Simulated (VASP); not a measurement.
Input of a VASP 6.6.1 run:

Contents of POSCAR:

```
InAs
1.0
    0.0000000000      2.9151676052      2.9151676052
    2.9151676052      0.0000000000      2.9151676052
    2.9151676052      2.9151676052      0.0000000000
In As
1 1
Direct
    0.5000000000      0.5000000000      0.5000000000
    0.0000000000      0.0000000000      0.0000000000
```

INCAR.step1

```
  PREC = Accurate
  ENCUT = 550
  ISMEAR = -1
  SIGMA = 0.05
  LREAL = F
  LASPH = T
  NELM = 120
  NBANDS = 16
  GGA = PE
  ALGO = Normal
  EDIFF = 1E-5
  LWAVE = T
  LCHARG = F
  GGA_COMPAT = F
```

INCAR.step2

```
  PREC = Accurate
  ENCUT = 550
  EDIFF = 1E-6
  ISMEAR = -1
  SIGMA = 0.05
  LREAL = F
  LASPH = T
  NELM = 120
  ALGO = Normal
  ISIF = 2
  LWAVE = F
  LCHARG = T
  METAGGA = R2SCAN
  LMIXTAU = T
  LELF = T
  LVHAR = T
  NBANDS = 16
  ISTART = 1
  GGA_COMPAT = F
```

The input KPOINTS:

```
Automatic mesh
0
Gamma
  8 8 8
```

Potentials or basis: VASP PAW PBE potentials, release 64 (In_d, As).

Command:

```bash
$ cat potpaw_PBE.64/In_d/POTCAR potpaw_PBE.64/As/POTCAR > POTCAR
$ cp INCAR.step1 INCAR
$ mpirun -np 1 vasp_std > vasp.out
$ cp INCAR.step2 INCAR
$ mpirun -np 1 vasp_std > vasp.out
```

Question: Predict the band gap on the k mesh.

Answer: Zero (bands 9 and 10 overlap by 2.51 eV).

Question: What does it give for the pressure?

Answer: -4.4 GPa.

Caveat: the cell stands under tension; the PAW data sets were made with another functional, which shifts forces and pressure a little; spin-orbit coupling is left out, which moves the levels of the heavy elements.

Time and hardware: the r2SCAN single point behind this (2 atoms in its input) needed 67 s on one MPI rank of Intel Xeon Platinum 8259CL (Skylake/Cascade Lake). The host was shared with other jobs.
